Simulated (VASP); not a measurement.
# Si3N4 (Fd-3m) in VASP: relaxation of the atoms with PBE

Aim: the relaxation of the atoms of Si3N4 with PBE.

Everything below comes from runs of VASP 6.6.1. Logs are shortened: lines on timing, memory, paths and dates and some standing lists are left out, and cuts for length are marked.

**1. The cell of the first run**

Symmetry: Fd-3m, No. 227, cubic system. Conventional cell: a = 7.691 Å, b = 7.691 Å, c = 7.691 Å, α = 90.00°, β = 90.00°, γ = 90.00°. Within 2.5 Å of Si (site symmetry -3m) lie 6 N at 1.87 Å. Within 2.3 Å of Si (site symmetry -43m) lie 4 N at 1.76 Å. N (site symmetry 3m) has 4 Si at 1.76 to 1.87 Å within 2.3 Å.

**2. Relaxation of the atoms, PBE (strained cell)**

INCAR reads:

```
SYSTEM = Si3N4
  ALGO = Normal
  EDIFF = 1E-7
  EDIFFG = -0.002
  ENCUT = 520
  GGA = PE
  IBRION = 2
  ISIF = 2
  ISMEAR = 0
  LASPH = .True.
  LCHARG = .False.
  LREAL = .False.
  LWAVE = .False.
  NELM = 60
  NSW = 60
  PREC = Accurate
  SIGMA = 0.02
```

KPOINTS reads:

```
k-points
0
Gamma
  6 6 6
  0 0 0
```

POSCAR reads:

```
Si3N4
1.0
    0.0000000000      3.8454291899      3.8454291899
    3.8454291899      0.0000000000      3.8454291899
    3.8454291899      3.8454291899      0.0000000000
Si N
6 8
Direct
    0.6250000000      0.6250000000      0.1250000000
    0.6250000000      0.1250000000      0.6250000000
    0.1250000000      0.6250000000      0.6250000000
    0.6250000000      0.6250000000      0.6250000000
    0.2500000000      0.2500000000      0.2500000000
    0.0000000000      0.0000000000      0.0000000000
    0.8675694658      0.8675694658      0.8675694658
    0.8527083975      0.3824305342      0.3824305342
    0.3824305342      0.3824305342      0.8527083975
    0.3824305342      0.8527083975      0.3824305342
    0.8675694658      0.8675694658      0.3972916025
    0.8675694658      0.3972916025      0.8675694658
    0.3824305342      0.3824305342      0.3824305342
    0.3972916025      0.8675694658      0.8675694658
```

Potentials or basis: VASP PAW PBE potentials, release 64 (Si, N).

Launch:

```
> cat potpaw_PBE.64/Si/POTCAR potpaw_PBE.64/N/POTCAR > POTCAR
> mpirun -np 1 vasp_std > vasp.out
```

OUTCAR:

```text
SYSTEM = Si3N4
   EDIFF = 1E-7
   EDIFFG = -0.002
   ENCUT = 520
   GGA = PE
   IBRION = 2
   ISIF = 2
   ISMEAR = 0
   LASPH = .True.
   LREAL = .False.
   NELM = 60
   NSW = 60
   PREC = Accurate

 ion  position               nearest neighbor table
   1  0.625  0.625  0.125-   7 1.87  13 1.87  10 1.87  12 1.87   8 1.87  14 1.87   4 2.72   2 2.72
                             3 2.72   4 2.72   2 2.72   3 2.72
   2  0.625  0.125  0.625-   7 1.87  13 1.87   9 1.87  11 1.87   8 1.87  14 1.87   4 2.72   1 2.72
                             1 2.72   3 2.72   4 2.72   3 2.72
   3  0.125  0.625  0.625-   7 1.87  13 1.87  10 1.87  11 1.87  12 1.87   9 1.87   4 2.72   1 2.72
                             2 2.72   1 2.72   2 2.72   4 2.72
   4  0.625  0.625  0.625-   8 1.87   9 1.87  10 1.87  11 1.87  12 1.87  14 1.87   1 2.72   2 2.72
                             3 2.72   1 2.72   2 2.72   3 2.72
   5  0.250  0.250  0.250-   8 1.76   9 1.76  10 1.76  13 1.76
   6  0.000  0.000  0.000-  11 1.76  12 1.76  14 1.76   7 1.76
   7  0.868  0.868  0.868-   6 1.76   3 1.87   2 1.87   1 1.87
   8  0.853  0.382  0.382-   5 1.76   4 1.87   1 1.87   2 1.87
   9  0.382  0.382  0.853-   5 1.76   4 1.87   2 1.87   3 1.87
  10  0.382  0.853  0.382-   5 1.76   4 1.87   1 1.87   3 1.87
  11  0.868  0.868  0.397-   6 1.76   4 1.87   2 1.87   3 1.87
  12  0.868  0.397  0.868-   6 1.76   4 1.87   1 1.87   3 1.87
  13  0.382  0.382  0.382-   5 1.76   3 1.87   2 1.87   1 1.87
  14  0.397  0.868  0.868-   6 1.76   4 1.87   1 1.87   2 1.87

  LATTYP: Found a face centered cubic cell.
 ALAT       =     7.6908583798

  Lattice vectors:

 A1 = (   0.0000000000,   3.8454291899,   3.8454291899)
 A2 = (   3.8454291899,   0.0000000000,   3.8454291899)
 A3 = (   3.8454291899,   3.8454291899,   0.0000000000)

Analysis of symmetry for initial positions (statically):
=====================================================================
 Subroutine PRICEL returns:
 Original cell was already a primitive cell.

 Routine SETGRP: Setting up the symmetry group for a
 face centered cubic supercell.

 Subroutine GETGRP returns: Found 48 space group operations
 (whereof 24 operations were pure point group operations)
 out of a pool of 48 trial point group operations.

The static configuration has the point symmetry T_d .
 The point group associated with its full space group is O_h .

Analysis of symmetry for dynamics (positions and initial velocities):
=====================================================================
 Subroutine PRICEL returns:
 Original cell was already a primitive cell.

 Routine SETGRP: Setting up the symmetry group for a
 face centered cubic supercell.

 Subroutine GETGRP returns: Found 48 space group operations
 (whereof 24 operations were pure point group operations)
 out of a pool of 48 trial point group operations.

The dynamic configuration has the point symmetry T_d .
 The point group associated with its full space group is O_h .

 Subroutine INISYM returns: Found 48 space group operations
 (whereof 24 operations are pure point group operations),
 and found     1 'primitive' translations

----------------------------------------------------------------------------------------

                                     Primitive cell

  volume of cell :     113.7272

  direct lattice vectors                    reciprocal lattice vectors
     0.000000000  3.845429190  3.845429190    -0.130024498  0.130024498  0.130024498
     3.845429190  0.000000000  3.845429190     0.130024498 -0.130024498  0.130024498
     3.845429190  3.845429190  0.000000000     0.130024498  0.130024498 -0.130024498

  length of vectors
     5.438258114  5.438258114  5.438258114     0.225209037  0.225209037  0.225209037

  position of ions in fractional coordinates (direct lattice)
     0.625000000  0.625000000  0.125000000
     0.625000000  0.125000000  0.625000000
     0.125000000  0.625000000  0.625000000
     0.625000000  0.625000000  0.625000000
     0.250000000  0.250000000  0.250000000
     0.000000000  0.000000000  0.000000000
     0.867569466  0.867569466  0.867569466
     0.852708398  0.382430534  0.382430534
     0.382430534  0.382430534  0.852708398
     0.382430534  0.852708398  0.382430534
     0.867569466  0.867569466  0.397291602
     0.867569466  0.397291602  0.867569466
     0.382430534  0.382430534  0.382430534
     0.397291602  0.867569466  0.867569466

  ion indices of the primitive-cell ions
   primitive index   ion index
                 1           1
                 2           2
                 3           3
                 4           4
                 5           5
                 6           6
                 7           7
                 8           8
                 9           9
                10          10
                11          11
                12          12
                13          13
                14          14

----------------------------------------------------------------------------------------

 KPOINTS: k-points

Automatic generation of k-mesh.
 Grid dimensions read from file:
 generate k-points for:    6    6    6

 Generating k-lattice:

  Cartesian coordinates                     Fractional coordinates (reciprocal lattice)
    -0.021670750  0.021670750  0.021670750     0.166666667  0.000000000  0.000000000
     0.021670750 -0.021670750  0.021670750     0.000000000  0.166666667  0.000000000
     0.021670750  0.021670750 -0.021670750     0.000000000  0.000000000  0.166666667

  Length of vectors
     0.037534839  0.037534839  0.037534839

  Shift w.r.t. Gamma in fractional coordinates (k-lattice)
     0.000000000  0.000000000  0.000000000

 Subroutine IBZKPT returns following result:
 ===========================================

 Found     16 irreducible k-points:

 Following reciprocal coordinates:
            Coordinates               Weight
  0.000000  0.000000  0.000000      1.000000
  0.166667  0.000000  0.000000      8.000000
  0.333333  0.000000  0.000000      8.000000
  0.500000  0.000000  0.000000      4.000000
  0.166667  0.166667  0.000000      6.000000
  0.333333  0.166667  0.000000     24.000000
[... 8 lines left out ...]
 -0.333333  0.333333  0.166667     24.000000
 -0.333333  0.500000  0.166667     12.000000
   k-points           NKPTS =     16   k-points in BZ     NKDIM =     16   number of bands    NBANDS=     40
   number of dos      NEDOS =    301   number of ions     NIONS =     14
   total plane-waves  NPLWV =  64000
   dimension x,y,z NGX =    40 NGY =   40 NGZ =   40
   dimension x,y,z NGXF=    80 NGYF=   80 NGZF=   80
   ions per type =               6   8
   NGX,Y,Z   is equivalent  to a cutoff of  12.23, 12.23, 12.23 a.u.
   NGXF,Y,Z  is equivalent  to a cutoff of  24.46, 24.46, 24.46 a.u.
 SYSTEM =  Si3N4
   PREC   = accura    normal or accurate (medium, high low for compatibility)
   ISTART =      0    job   : 0-new  1-cont  2-samecut
   ICHARG =      2    charge: 1-file 2-atom 10-const
   ISPIN  =      1    spin polarized calculation?
   LNONCOLLINEAR =      F non collinear calculations
   LSORBIT =      F    spin-orbit coupling
   LASPH  =      T    aspherical Exc in radial PAW
   ENCUT  =  520.0 eV  38.22 Ry    6.18 a.u.  10.11 10.11 10.11*2*pi/ulx,y,z
   NELM   =     60;   NELMIN=  2; NELMDL= -5     # of ELM steps
   EDIFF  = 0.1E-06   stopping-criterion for ELM
   LREAL  =      F    real-space projection
   EDIFFG = -.2E-02   stopping-criterion for IOM
   NSW    =     60    number of steps for IOM
   IBRION =      2    ionic relax: 0-MD 1-quasi-New 2-CG
   NFREE  =      1    steps in history (QN), initial steepest desc. (CG)
   ISIF   =      2    stress and relaxation
   ISYM   =      2    0-nonsym 1-usesym 2-fastsym
   POTIM  = 0.5000    time-step for ionic-motion
   TEBEG  =    0.0;   TEEND  =   0.0 temperature during run
   PSTRESS=    0.0 pullay stress
   NELECT =      64.0000    total number of electrons
   NUPDOWN=      -1.0000    fix difference up-down
   EMIN   =  10.00;   EMAX   =-10.00  energy-range for DOS
   EFERMI =   0.00;   METHOD = LEGACY
   ISMEAR =     0;   SIGMA  =   0.02  broadening in eV -4-tet -1-fermi 0-gaus
   EFERMI_NEDOS =   21; number of points for ismear=-14 and -15
   IALGO  =     38    algorithm
   IMIX   =      4    mixing-type and parameters
     AMIX     =   0.40;   BMIX     =  1.00
     AMIX_MAG =   1.60;   BMIX_MAG =  1.00
  volume/ion in A,a.u.               =       8.12        54.82
  Fermi-wavevector in a.u.,A,eV,Ry     =   1.351595  2.554145 24.855257  1.826810
  Thomas-Fermi vector in A             =   2.479004
   LORBIT       =      0    0 simple, 1 ext, 2 COOP (PROOUT), +10 PAW based schemes
   GGA     = PE    functional components
   LHFCALC =     F    Hartree Fock is set to
   AEXX    =    0.0000 exact exchange contribution
   IVDW    =     0    specifies the selected vdW correction
   LEPSILON=     F    determine dielectric tensor
   LRPA    =     F    only Hartree local field effects (RPA)
 conjugate gradient relaxation of ions
 non-spin polarized calculation
 Gauss-broadening in eV      SIGMA  =   0.02
  energy-cutoff  :      520.00
  volume of cell :      113.73
 maximum number of plane-waves:      3119
   NGX = 21   NGY = 21   NGZ = 21

--------------------------------------- Ionic step        1  -------------------------------------------

 number of electron      64.0000010 magnetization

 Free energy of the ion-electron system (eV)
  ---------------------------------------------------
  ext. energy  EPLUGINS =         0.00000000
  ---------------------------------------------------
  free energy    TOTEN  =      -112.32242295 eV

  energy without entropy =     -112.32242295  energy(sigma->0) =     -112.32242295

------------------------ aborting loop because EDIFF is reached ----------------------------------------

  FORCE on cell =-STRESS in cart. coord.  units (eV):
  Direction    XX          YY          ZZ          XY          YZ          ZX
  --------------------------------------------------------------------------------------
  -------------------------------------------------------------------------------------
  Total        8.5192144      8.5192144      8.5192144      0.0000000      0.0000000      0.0000000
  in kB      120.0178054    120.0178054    120.0178054      0.0000000      0.0000000      0.0000000
  external PRESSURE =     120.0178054 kB  Pullay stress =       0.0000000 kB
[... 81 lines left out ...]
  energy  without entropy=     -112.3210962213  energy(sigma->0) =     -112.32109622

--------------------------------------- Ionic step        3  -------------------------------------------

 number of electron      64.0000010 magnetization

 Free energy of the ion-electron system (eV)
  ---------------------------------------------------
  ext. energy  EPLUGINS =         0.00000000
  ---------------------------------------------------
  free energy    TOTEN  =      -112.32374887 eV

  energy without entropy =     -112.32374887  energy(sigma->0) =     -112.32374887

 E-fermi :   9.6991     XC(G=0): -12.3997

 val. band max:        9.5992503044   @ k =  -0.1667   0.1667   0.0000
 cond. band min:      13.0816011751   @ k =   0.0000   0.0000   0.0000
 fundamental gap:      3.4823508707
 Fermi energy:         9.6991399854

 k-point     1 :       0.0000    0.0000    0.0000
  band No.  band energies     occupation
      1      -9.5372      2.00000
      2      -6.1180      2.00000
      3      -5.1734      2.00000
      4      -5.1734      2.00000
      5      -5.1734      2.00000
      6      -4.1502      2.00000
[... 718 lines left out ...]
  FREE ENERGIE OF THE ION-ELECTRON SYSTEM (eV)
  ---------------------------------------------------
  free  energy   TOTEN  =      -112.3237488678 eV

  energy  without entropy=     -112.3237488678  energy(sigma->0) =     -112.32374887

 reached required accuracy - stopping structural energy minimisation
```

Wall time 2.2 min (1 thread of Intel Xeon (Emerald Rapids), shared host); peak memory 0.26 GiB.

Results:

```
Free energy               : -112.3237 eV
Energy gained by relaxing : 0.1 meV/atom
Ionic steps               : 3
Pressure after relaxing   : 11.9 GPa
Band gap on the k mesh    : 3.48 eV (least direct gap 3.51 eV)
```

Step by step:
```tsv
step	energy change (eV)	largest force (eV/Å)	pressure (GPa)
1	0.0000	0.1288	12.00
2	0.0013	0.1824	11.76
3	-0.0013	0.0003	11.90
```

Final structure:
```
Si N
1.0
     0.00000    3.84543    3.84543
     3.84543    0.00000    3.84543
     3.84543    3.84543    0.00000
Si N
6 8
Direct
  0.62500 0.62500 0.12500
  0.62500 0.12500 0.62500
  0.12500 0.62500 0.62500
  0.62500 0.62500 0.62500
  0.25000 0.25000 0.25000
  0.00000 0.00000 0.00000
  0.86776 0.86776 0.86776
  0.85329 0.38224 0.38224
  0.38224 0.38224 0.85329
  0.38224 0.85329 0.38224
  0.86776 0.86776 0.39671
  0.86776 0.39671 0.86776
  0.38224 0.38224 0.38224
  0.39671 0.86776 0.86776
```

Levels at points of the mesh, in eV from the valence-band top:
| k point | band 28 | band 29 | band 30 | band 31 | band 32 | band 33 | band 34 | band 35 | band 36 | band 37 |
| --- | --- | --- | --- | --- | --- | --- | --- | --- | --- | --- |
| (0.00, 0.00, 0.00) | -0.19 | -0.19 | -0.03 | -0.03 | -0.03 | 3.48 | 3.48 | 3.48 | 5.13 | 6.47 |
| (0.50, 0.00, 0.00) | -0.87 | -0.48 | -0.48 | -0.37 | -0.37 | 5.09 | 5.88 | 5.88 | 6.55 | 7.00 |
| (0.50, 0.50, 0.00) | -1.72 | -1.14 | -1.14 | -0.47 | -0.47 | 6.82 | 6.82 | 7.13 | 7.13 | 8.06 |

Caveat: the cell differs from its parent crystal (strained cell). A k mesh can miss the band edges.
